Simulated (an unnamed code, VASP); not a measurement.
# TaN in VASP and in the unnamed code

File INCAR:

```
SYSTEM = TaN
PREC = Accurate
ENCUT = 600
EDIFF = 1E-6
ISMEAR = -1
SIGMA = 0.02
LREAL = .False.
LASPH = .True.
NELM = 120
ALGO = Normal
ISIF = 2
LWAVE = .False.
LCHARG = .False.
GGA = PE
NBANDS = 15
GGA_COMPAT = .False.
```

Contents of KPOINTS:

```
Automatic mesh
0
Gamma
  9 9 9
  0 0 0
```

File POSCAR:

```
TaN
1.0
    0.0000000000      2.1790000000      2.2007900000
    2.1790000000      0.0000000000      2.2007900000
    2.1790000000      2.1790000000      0.0000000000
Ta N
1 1
Direct
    0.5000000000      0.5000000000      0.5000000000
    0.0000000000      0.0000000000      0.0000000000
```

Input for the unnamed code:

```yaml
crystal:
  lattice:
    - [0.0, 2.179, 2.20079]
    - [2.179, 0.0, 2.20079]
    - [2.179, 2.179, 0.0]
  atoms:
    - { symbol: Ta, position: [0.5, 0.5, 0.5] }
    - { symbol: "N", position: [0.0, 0.0, 0.0] }
kpoints:
  mp_grid: { grid: [9, 9, 9] }
  band_path:
    path:
      - [0.0, 0.0, 0.0]
      - [0.0, 0.5, 0.5]
      - [0.25, 0.75, 0.5]
      - [0.0, 0.5, 0.0]
      - [0.0, 0.0, 0.0]
      - [0.5, 0.5, 0.0]
      - [0.3725370062, 0.6274629938, 0.0]
      - [-0.3725370062, 0.3725370062, 0.0]
      - [0.0, 0.0, 0.0]
    npoints: 5
scf:
  occupations: { method: fermi_dirac, width: 0.02 }
hamiltonian:
  xc: pbe
  pseudopotentials: { kind: all_electron, lapw: { basis_error: 0.0005 } }
output:
  forces: true
  stress: true
  eigenvalues: true
```

Change from the starting cell: zz strain of +1 %.

Alike in both runs: task single point; functional PBE; k mesh 9 × 9 × 9; occupations fermi-dirac, width 0.02 eV; no spin polarisation.

|  | VASP | unnamed code |
| --- | --- | --- |
| version | VASP 6.6.1 | unnamed code |
| potentials or method | VASP PAW PBE potentials, release 64 (Ta_pv, N), cutoff 600 eV | all-electron LAPW, scalar-relativistic |

|  | VASP | unnamed code | unnamed code less VASP |
| --- | --- | --- | --- |
| pressure (GPa) | 11.5 | 10.8 | -0.74 |
| traceless stress, the component that is largest in VASP (GPa) | -5.35 | -5.29 | +0.052 |

The unnamed code ran all-electron here, and VASP with PAW potentials.

Neither program's run includes spin-orbit coupling.

How long it took:

- unnamed code: 17 s of wall time on 1 thread of an Intel Xeon Platinum 8488C (Sapphire Rapids), started by `dft run input.yaml --threads 1 --pin off --max-ram 3072MiB --backend cpu --events-out ev --progress --plain --runs-dir out`.

Each time is that of a single run on a host shared with other jobs, which can slow it. A run may also have computed things that aren't shown. The unnamed code was a development build.
